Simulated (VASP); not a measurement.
# Si2Mo (P6_222) in VASP: single point with LDA

Aim: the single point of Si2Mo with LDA.

Program: VASP 6.6.1. These are calculated values, not measurements. Logs are shortened: lines on timing, memory, paths and dates and some standing lists are left out, and cuts for length are marked.

### Step 1. The cell of the first run

It takes space group P6_222 (No. 180, hexagonal). The conventional cell has a = 4.585 Å, b = 4.585 Å, c = 6.580 Å, α = 90.00°, β = 90.00°, γ = 120.00°. Within 3.4 Å of Si (site symmetry 2) lie 9 Si at 2.55 to 3.20 Å and 5 Mo at 2.57 to 2.67 Å. Within 3.4 Å of Mo (site symmetry 222) lie 10 Si at 2.57 to 2.67 Å and 4 Mo at 3.17 Å.

### Step 2. Single point, LDA

The input, INCAR:

```
SYSTEM = Si2Mo
ALGO = Normal ; EDIFF = 1E-6
ENCUT = 500 ; GGA = CA
GGA_COMPAT = .FALSE. ; ISIF = 2
ISMEAR = 0 ; LASPH = .TRUE.
LCHARG = .FALSE. ; LREAL = .FALSE.
LWAVE = .FALSE. ; NBANDS = 43
NELM = 120 ; PREC = Accurate
SIGMA = 0.1
```

The input, KPOINTS:

```
k-points
0
G
  6 6 4
  0 0 0
```

The input, POSCAR:

```
Si2Mo
1.0
    4.5854715600      0.0000000000      0.0000000000
   -2.2927357800      3.9711348600      0.0000000000
    0.0000000000      0.0000000000      6.5797601000
Si Mo
6 3
Direct
    0.1638729800      0.8361270200      0.8333333300
    0.3277459600      0.1638729800      0.1666666700
    0.8361270200      0.6722540400      0.5000000000
    0.8361270200      0.1638729800      0.8333333300
    0.6722540400      0.8361270200      0.1666666700
    0.1638729800      0.3277459600      0.5000000000
    0.5000000000      0.0000000000      0.5000000000
    0.0000000000      0.5000000000      0.1666666700
    0.5000000000      0.5000000000      0.8333333300
```

Potentials or basis: VASP PAW LDA potentials, release 64 (Si, Mo_sv).

Command:

```console
$ cat potpaw_LDA.64/Si/POTCAR potpaw_LDA.64/Mo_sv/POTCAR > POTCAR
$ mpirun -np 1 vasp_std > vasp.out
```

OUTCAR:

```text
SYSTEM = Si2Mo
   EDIFF = 1E-6
   ENCUT = 500
   GGA = CA
   ISIF = 2
   ISMEAR = 0
   LASPH = .TRUE.
   LREAL = .FALSE.
   NELM = 120
   PREC = Accurate

 ion  position               nearest neighbor table
   1  0.164  0.836  0.833-   3 2.55   2 2.55   7 2.57   8 2.57   4 2.60   9 2.64   9 2.64   9 2.67
                             4 2.67   4 2.67   6 3.15   5 3.15
   2  0.328  0.164  0.167-   6 2.55   1 2.55   7 2.57   9 2.57   5 2.60   8 2.64   8 2.64   8 2.67
                             5 2.67   5 2.67   3 3.15   4 3.15
   3  0.836  0.672  0.500-   1 2.55   5 2.55   8 2.57   9 2.57   6 2.60   7 2.64   7 2.64   7 2.67
                             6 2.67   6 2.67   4 3.15   2 3.15
   4  0.836  0.164  0.833-   6 2.55   5 2.55   7 2.57   8 2.57   1 2.60   9 2.64   9 2.64   9 2.67
                             1 2.67   1 2.67   3 3.15   2 3.15
   5  0.672  0.836  0.167-   3 2.55   4 2.55   7 2.57   9 2.57   2 2.60   8 2.64   8 2.64   8 2.67
                             2 2.67   2 2.67   6 3.15   1 3.15
   6  0.164  0.328  0.500-   2 2.55   4 2.55   8 2.57   9 2.57   3 2.60   7 2.64   7 2.64   7 2.67
                             3 2.67   3 2.67   5 3.15   1 3.15
   7  0.500  0.000  0.500-   1 2.57   2 2.57   4 2.57   5 2.57   6 2.64   3 2.64   6 2.64   3 2.64
                             6 2.67   3 2.67   8 3.17   9 3.17   9 3.17   8 3.17
   8  0.000  0.500  0.167-   3 2.57   6 2.57   4 2.57   1 2.57   5 2.64   2 2.64   2 2.64   5 2.64
                             5 2.67   2 2.67   7 3.17   7 3.17   9 3.17   9 3.17
   9  0.500  0.500  0.833-   3 2.57   6 2.57   5 2.57   2 2.57   1 2.64   4 2.64   1 2.64   4 2.64
                             1 2.67   4 2.67   7 3.17   7 3.17   8 3.17   8 3.17

  LATTYP: Found a hexagonal cell.
 ALAT       =     4.5854715600
 C/A-ratio  =     1.4349146023

  Lattice vectors:

 A1 = (   4.5854715600,   0.0000000000,   0.0000000000)
 A2 = (  -2.2927357800,   3.9711348600,   0.0000000000)
 A3 = (   0.0000000000,   0.0000000000,   6.5797601000)

Analysis of symmetry for initial positions (statically):
=====================================================================
 Subroutine PRICEL returns:
 Original cell was already a primitive cell.

 Routine SETGRP: Setting up the symmetry group for a
 hexagonal supercell.

 Subroutine GETGRP returns: Found 12 space group operations
 (whereof  4 operations were pure point group operations)
 out of a pool of 24 trial point group operations.

The static configuration has the point symmetry D_2 .
 The point group associated with its full space group is D_6 .

Analysis of symmetry for dynamics (positions and initial velocities):
=====================================================================
 Subroutine PRICEL returns:
 Original cell was already a primitive cell.

 Routine SETGRP: Setting up the symmetry group for a
 hexagonal supercell.

 Subroutine GETGRP returns: Found 12 space group operations
 (whereof  4 operations were pure point group operations)
 out of a pool of 24 trial point group operations.

The dynamic configuration has the point symmetry D_2 .
 The point group associated with its full space group is D_6 .

 Subroutine INISYM returns: Found 12 space group operations
 (whereof  4 operations are pure point group operations),
 and found     1 'primitive' translations

----------------------------------------------------------------------------------------

                                     Primitive cell

  volume of cell :     119.8143

  direct lattice vectors                    reciprocal lattice vectors
     4.585471560  0.000000000  0.000000000     0.218080079  0.125908592  0.000000000
    -2.292735780  3.971134860  0.000000000     0.000000000  0.251817185  0.000000000
     0.000000000  0.000000000  6.579760100     0.000000000  0.000000000  0.151981225

  length of vectors
     4.585471560  4.585471561  6.579760100     0.251817185  0.251817185  0.151981225

  position of ions in fractional coordinates (direct lattice)
     0.163872980  0.836127020  0.833333330
     0.327745960  0.163872980  0.166666670
     0.836127020  0.672254040  0.500000000
     0.836127020  0.163872980  0.833333330
     0.672254040  0.836127020  0.166666670
     0.163872980  0.327745960  0.500000000
     0.500000000  0.000000000  0.500000000
     1.000000000  0.500000000  0.166666670
     0.500000000  0.500000000  0.833333330

  ion indices of the primitive-cell ions
   primitive index   ion index
                 1           1
                 2           2
                 3           3
                 4           4
                 5           5
                 6           6
                 7           7
                 8           8
                 9           9

----------------------------------------------------------------------------------------

 KPOINTS: k-points

Automatic generation of k-mesh.
 Grid dimensions read from file:
 generate k-points for:    6    6    4

 Generating k-lattice:

  Cartesian coordinates                     Fractional coordinates (reciprocal lattice)
     0.036346680  0.020984765  0.000000000     0.166666667 -0.000000000  0.000000000
     0.000000000  0.041969531  0.000000000     0.000000000  0.166666667  0.000000000
     0.000000000  0.000000000  0.037995306     0.000000000  0.000000000  0.250000000

  Length of vectors
     0.041969531  0.041969531  0.037995306

  Shift w.r.t. Gamma in fractional coordinates (k-lattice)
     0.000000000  0.000000000  0.000000000

 Subroutine IBZKPT returns following result:
 ===========================================

 Found     21 irreducible k-points:

 Following reciprocal coordinates:
            Coordinates               Weight
  0.000000  0.000000  0.000000      1.000000
  0.166667  0.000000  0.000000      6.000000
  0.333333  0.000000  0.000000      6.000000
  0.500000  0.000000  0.000000      3.000000
  0.166667  0.166667  0.000000      6.000000
  0.333333  0.166667  0.000000     12.000000
[... 13 lines left out ...]
  0.333333  0.166667  0.500000     12.000000
  0.333333  0.333333  0.500000      2.000000
   k-points           NKPTS =     21   k-points in BZ     NKDIM =     21   number of bands    NBANDS=     43
   number of dos      NEDOS =    301   number of ions     NIONS =      9
   total plane-waves  NPLWV =  62208
   dimension x,y,z NGX =    36 NGY =   36 NGZ =   48
   dimension x,y,z NGXF=    72 NGYF=   72 NGZF=   96
   ions per type =               6   3
   NGX,Y,Z   is equivalent  to a cutoff of  13.05, 13.05, 12.13 a.u.
   NGXF,Y,Z  is equivalent  to a cutoff of  26.10, 26.10, 24.26 a.u.
 SYSTEM =  Si2Mo
   PREC   = accura    normal or accurate (medium, high low for compatibility)
   ISTART =      0    job   : 0-new  1-cont  2-samecut
   ICHARG =      2    charge: 1-file 2-atom 10-const
   ISPIN  =      1    spin polarized calculation?
   LNONCOLLINEAR =      F non collinear calculations
   LSORBIT =      F    spin-orbit coupling
   LASPH  =      T    aspherical Exc in radial PAW
   ENCUT  =  500.0 eV  36.75 Ry    6.06 a.u.   8.36  8.36 12.00*2*pi/ulx,y,z
   NELM   =    120;   NELMIN=  2; NELMDL= -5     # of ELM steps
   EDIFF  = 0.1E-05   stopping-criterion for ELM
   LREAL  =      F    real-space projection
[... 7 lines left out ...]
   TEBEG  =    0.0;   TEEND  =   0.0 temperature during run
   PSTRESS=    0.0 pullay stress
   NELECT =      66.0000    total number of electrons
   NUPDOWN=      -1.0000    fix difference up-down
   EMIN   =  10.00;   EMAX   =-10.00  energy-range for DOS
   EFERMI =   0.00;   METHOD = LEGACY
   ISMEAR =     0;   SIGMA  =   0.10  broadening in eV -4-tet -1-fermi 0-gaus
   EFERMI_NEDOS =   21; number of points for ismear=-14 and -15
   IALGO  =     38    algorithm
   IMIX   =      4    mixing-type and parameters
     AMIX     =   0.40;   BMIX     =  1.00
     AMIX_MAG =   1.60;   BMIX_MAG =  1.00
  volume/ion in A,a.u.               =      13.31        89.84
  Fermi-wavevector in a.u.,A,eV,Ry     =   1.342002  2.536017 24.503685  1.800970
  Thomas-Fermi vector in A             =   2.470191
   LORBIT       =      0    0 simple, 1 ext, 2 COOP (PROOUT), +10 PAW based schemes
   GGA     = CA    functional components
   LHFCALC =     F    Hartree Fock is set to
   AEXX    =    0.0000 exact exchange contribution
   IVDW    =     0    specifies the selected vdW correction
   LEPSILON=     F    determine dielectric tensor
   LRPA    =     F    only Hartree local field effects (RPA)
 non-spin polarized calculation
 Gauss-broadening in eV      SIGMA  =   0.10
  energy-cutoff  :      500.00
  volume of cell :      119.81
 maximum number of plane-waves:      3101
 NGX is ok and might be reduce to    36

 number of electron      65.9999992 magnetization

 Free energy of the ion-electron system (eV)
  ---------------------------------------------------
  ext. energy  EPLUGINS =         0.00000000
  ---------------------------------------------------
  free energy    TOTEN  =       -77.17942382 eV

  energy without entropy =      -77.17709938  energy(sigma->0) =      -77.17826160

 E-fermi :  12.8708     XC(G=0): -12.5850

 val. band max:       12.8601253483   @ k =   0.5000   0.0000   0.5000
 cond. band min:      12.8814442033   @ k =   0.5000   0.0000   0.0000
 fundamental gap:      0.0213188550
 Fermi energy:        12.8707836117

 k-point     1 :       0.0000    0.0000    0.0000
  band No.  band energies     occupation
      1     -47.9489      2.00000
      2     -47.9175      2.00000
      3     -47.9175      2.00000
      4     -22.3812      2.00000
      5     -22.3788      2.00000
      6     -22.3788      2.00000
[... 35 lines left out ...]
     42      15.7992      0.00000
     43      16.2839      0.00000

 k-point     2 :       0.1667    0.0000    0.0000
  band No.  band energies     occupation
      1     -47.9469      2.00000
      2     -47.9193      2.00000
      3     -47.9175      2.00000
      4     -22.4099      2.00000
      5     -22.3929      2.00000
      6     -22.3778      2.00000
[... 866 lines left out ...]
 k-point    21 :       0.3333    0.3333    0.5000
  band No.  band energies     occupation
      1     -47.9378      2.00000
      2     -47.9226      2.00000
      3     -47.9226      2.00000
      4     -22.4255      2.00000
      5     -22.4197      2.00000
      6     -22.4197      2.00000
[... 35 lines left out ...]
     42      16.0791      0.00000
     43      16.2712      0.00000

------------------------ aborting loop because EDIFF is reached ----------------------------------------

  FORCE on cell =-STRESS in cart. coord.  units (eV):
  Direction    XX          YY          ZZ          XY          YZ          ZX
  --------------------------------------------------------------------------------------
  -------------------------------------------------------------------------------------
  Total       -3.1468822     -3.1468822     -3.4329589      0.0000000      0.0000000      0.0000000
  in kB      -42.0806425    -42.0806425    -45.9061091      0.0000000      0.0000000      0.0000000
  external PRESSURE =     -43.3557980 kB  Pullay stress =       0.0000000 kB

 VOLUME and BASIS-vectors are now :
 -----------------------------------------------------------------------------
  energy-cutoff  :      500.00
  volume of cell :      119.81
      direct lattice vectors                 reciprocal lattice vectors
     4.585471560  0.000000000  0.000000000     0.218080079  0.125908592  0.000000000
    -2.292735780  3.971134860  0.000000000     0.000000000  0.251817185  0.000000000
     0.000000000  0.000000000  6.579760100     0.000000000  0.000000000  0.151981225

 POSITION                                       TOTAL-FORCE (eV/Angst)
 -----------------------------------------------------------------------------------
     -1.16558      3.32037      5.48313         0.041833     -0.024152     -0.000000
      1.12715      0.65076      1.09663         0.041833      0.024152      0.000000
      2.29274      2.66961      3.28988        -0.000000     -0.048304      0.000000
      3.45832      0.65076      5.48313        -0.041833      0.024152      0.000000
      1.16558      3.32037      1.09663        -0.041833     -0.024152      0.000000
      0.00000      1.30152      3.28988        -0.000000      0.048304      0.000000
      2.29274      0.00000      3.28988        -0.000000      0.000000      0.000000
     -1.14637      1.98557      1.09663        -0.000000      0.000000     -0.000000
      1.14637      1.98557      5.48313        -0.000000      0.000000     -0.000000
 -----------------------------------------------------------------------------------
    total drift:                                0.000000     -0.000000      0.000059

  FREE ENERGIE OF THE ION-ELECTRON SYSTEM (eV)
  ---------------------------------------------------
  free  energy   TOTEN  =       -77.1794238173 eV

  energy  without entropy=      -77.1770993787  energy(sigma->0) =      -77.17826160
```

Run time: 2.4 min. Hardware: 1 thread of Intel Xeon 8481C, shared host; peak memory 0.24 GiB.

What came out:

| Quantity | Value |
| --- | --- |
| Free energy | -77.1794 eV |
| Pressure | -4.3 GPa |
| Largest force | 0.048 eV/Å |
| Band gap on the k mesh | 0.02 eV (least direct gap 0.50 eV) |

Forces on the atoms (eV/Å):
```
Si   0.042 -0.024  0.000
Si   0.042  0.024  0.000
Si   0.000 -0.048  0.000
Si  -0.042  0.024  0.000
Si  -0.042 -0.024  0.000
Si   0.000  0.048  0.000
Mo   0.000  0.000  0.000
Mo   0.000  0.000  0.000
Mo   0.000  0.000  0.000
```

Caveat: the cell stands under tension. A k mesh can miss the band edges.
